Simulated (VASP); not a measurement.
## Fe: single point with PBE

The system is Fe.

```xyz
4
Lattice="2.4185 0.0000 0.0000 -1.2092 2.0944 0.0000 0.0000 0.0000 7.8571" Properties=species:S:1:pos:R:3 pbc="T T T"
Fe    2.4185    0.0000    7.8571
Fe    0.0000    0.0000    3.9285
Fe    0.0000    1.3963    1.9643
Fe    1.2092    0.6981    5.8928
```

This isn't the form of Fe at room conditions, which is bcc.

| Item | Value |
| --- | --- |
| Program | VASP 6.6.1 |
| Task | single point |
| Functional | PBE |
| Potentials or basis | VASP PAW PBE potentials, release 64 (Fe) |
| Cutoff | 600 eV |
| k mesh | 17 × 17 × 5 |
| Occupations | fermi-dirac, width 0.05 eV |
| Spin | collinear spin, ferrimagnetic start |
| Starting moments | [1.107, -0.877, -0.781, -0.781] μB |
| Dipole correction | no |
| Further INCAR settings | ALGO = Normal; EDIFF = 1e-06; NBANDS = 28 |

| Item | Value |
| --- | --- |
| Pressure | 11.6 GPa |
| Largest force | 0.042 eV/Å |
| Net moment | -1.16 μB per cell |
| Site moments | Fe +0.80, -0.72, -0.61 (each value once) μB |
| Valence electrons inside the program's atomic spheres | Fe 7.57, 7.58 (each value once) |

Forces on the atoms (eV/Å):
```
Fe   0.000  0.000  0.000
Fe   0.000  0.000  0.000
Fe   0.000  0.000  0.042
Fe   0.000  0.000 -0.042
```

Stress tensor (GPa, compression positive):
```
11.91  0.00  0.00
 0.00 11.91  0.00
 0.00  0.00 11.03
```

Levels at points of the mesh, in eV from the Fermi level:
Spin up:
| k point | band 13 | band 14 | band 15 | band 16 | band 17 | band 18 |
| --- | --- | --- | --- | --- | --- | --- |
| (0.00, 0.00, 0.00) | -1.25 | -1.21 | -1.21 | -0.56 | -0.56 | 0.18 |
Spin down:
```
           k point  band 12  band 13  band 14  band 15  band 16  band 17  band 18  band 19  band 20  band 21
(0.00, 0.00, 0.00)    -1.73    -1.73    -1.34    -1.34    -0.70    -0.70    -0.42    -0.42     0.15     0.28
```

It took 17 min on 1 thread of Intel Xeon 8259CL, on a shared host, peak memory 0.39 GiB.

Caveat: the cell stands under pressure.
